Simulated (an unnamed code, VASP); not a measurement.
Two plane-wave programs on BeGa

The input INCAR:

```
SYSTEM = BeGa
  ALGO = Normal
  EDIFF = 1E-6
  ENCUT = 600
  GGA = CA
  GGA_COMPAT = .FALSE.
  ISIF = 2
  ISMEAR = -1
  LASPH = .TRUE.
  LCHARG = .FALSE.
  LREAL = .FALSE.
  LWAVE = .FALSE.
  NBANDS = 14
  NELM = 120
  PREC = Accurate
  SIGMA = 0.1
```

Contents of KPOINTS:

```
k-points
0
G
  6 6 6
  0 0 0
```

POSCAR

```
BeGa
1.0
    2.8214750000      0.0000000000      0.0000000000
    0.0000000000      2.8214750000      0.0000000000
    0.0000000000      0.0000000000      2.8214750000
Ga Be
1 1
Direct
    0.5000000000      0.5000000000      0.5000000000
    0.0000000000      0.0000000000      0.0000000000
```

Input for the unnamed code:

```yaml
crystal:
  lattice:
    - [2.821475, 0.0, 0.0]
    - [0.0, 2.821475, 0.0]
    - [0.0, 0.0, 2.821475]
  atoms:
    - { symbol: Ga, position: [0.5, 0.5, 0.5] }
    - { symbol: Be, position: [0.0, 0.0, 0.0] }
  symmetry: { tolerance: 0.0003 }
kpoints:
  mp_grid: { grid: [6, 6, 6], shift: [0, 0, 0] }
magnetization:
  spin_polarized: false
scf:
  occupations: { method: fermi_dirac }
  mixing: { preconditioner: kerker_dos }
hamiltonian:
  pseudopotentials: { kind: paw }
  xc: lda
basis:
  ecutwfc: 500
output:
  forces: true
  stress: true
  eigenvalues: true
accuracy: medium
```

Alike in both runs: task single point; functional LDA; k mesh 6 × 6 × 6; no spin polarisation.

|  | VASP | unnamed code |
| --- | --- | --- |
| version | VASP 6.6.1 | unnamed code |
| potentials or method | VASP PAW LDA potentials, release 64 (Ga_d, Be) | PAW plane waves |
| plane-wave cutoff (eV) | 600 | 500 |
| occupations | fermi-dirac, width 0.1 eV | fermi-dirac |
| valence electrons in the cell | 15 | 15 |

VASP gave:

```
gap on the k mesh at the Fermi level (eV) : none
pressure (GPa)                            : 9.9
```

**Question.** Estimate the unnamed code's values.

**Answer.** gap on the k mesh at the Fermi level (eV): none; pressure (GPa): 9.5.

LDA's correlation is that of Perdew and Zunger in VASP and of Perdew and Wang (1992) in the unnamed code. A gap of «none» marks a metal or a gap that the smearing closes.

The k mesh is coarse, so the values compare programs but aren't converged.

Run times:

|  | unnamed code | VASP |
| --- | --- | --- |
| wall time | 0.69 s | not given |
| run on | 1 thread | 1 core |
| processor | Arm Neoverse V2 | AMD EPYC 7R13 |
| launch command | `dft run input.yaml --threads 1 --pin off --max-ram 2560MiB --backend cpu --events-out ev --progress --plain --runs-dir out` | `mpirun -np 1 vasp_std > vasp.out` |

Each run was timed once on a shared host, so it is rough. A time includes anything else that the run computed. The unnamed code was a development build. These times show the scale of the cost.
